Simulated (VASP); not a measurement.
Set up this calculation in VASP 6.6.1, as the native input.

| Item | Value |
| --- | --- |
| Task | single point |
| Functional | PBE |
| Potentials or basis | VASP PAW PBE potentials, release 64 (Y_sv, Lu, O) |
| Cutoff | 600 eV |
| k mesh | 6 × 6 × 3 |
| Occupations | gaussian, width 0.2 eV |
| Spin | no spin polarisation |
| Dipole correction | no |
| Further INCAR settings | ALGO = Normal; EDIFF = 1e-06; NBANDS = 28 |

The structure of YLuO lies in POSCAR:

```
YLuO
1.0
    3.5248136036      0.0000000000      0.0000000000
    0.0000000000      3.5248136036      0.0000000000
    0.0000000000      0.0000000000      4.5801687469
Y Lu O
1 1 1
Direct
    0.0000000000      0.0000000000      0.5000000000
    0.5000000000      0.5000000000      0.0000000000
    0.5000000000      0.5000000000      0.5000000000
```

The cell was generated, and may not be a known phase.

The input as run:

INCAR

```
  ALGO = Normal
  EDIFF = 1E-6
  ENCUT = 600
  GGA = PE
  GGA_COMPAT = False
  ISIF = 2
  ISMEAR = 0
  LASPH = True
  LCHARG = True
  LELF = True
  LREAL = False
  LVHAR = True
  LWAVE = False
  NBANDS = 28
  NELM = 120
  PREC = Accurate
  SIGMA = 0.2
```

KPOINTS

```
k-points
0
Gamma
  6 6 3
```

Potentials or basis: VASP PAW PBE potentials, release 64 (Y_sv, Lu, O).

Command:

```bash
$ cat potpaw_PBE.64/Y_sv/POTCAR potpaw_PBE.64/Lu/POTCAR potpaw_PBE.64/O/POTCAR > POTCAR
$ mpirun -np 1 vasp_std > vasp.out
```

It gave:

The pressure is 0.7 GPa and the band gap on the k mesh is zero (bands 21 and 22 overlap by 1.30 eV).

Caveat: the k points lie up to 0.46 Å⁻¹ apart, too coarse for converged energies and pressures of a metal; spin-orbit coupling is left out, which moves the levels of the heavy elements.

Wall time 46 s on 1 thread of Intel Xeon 8481C (shared host), peak memory 0.22 GiB.
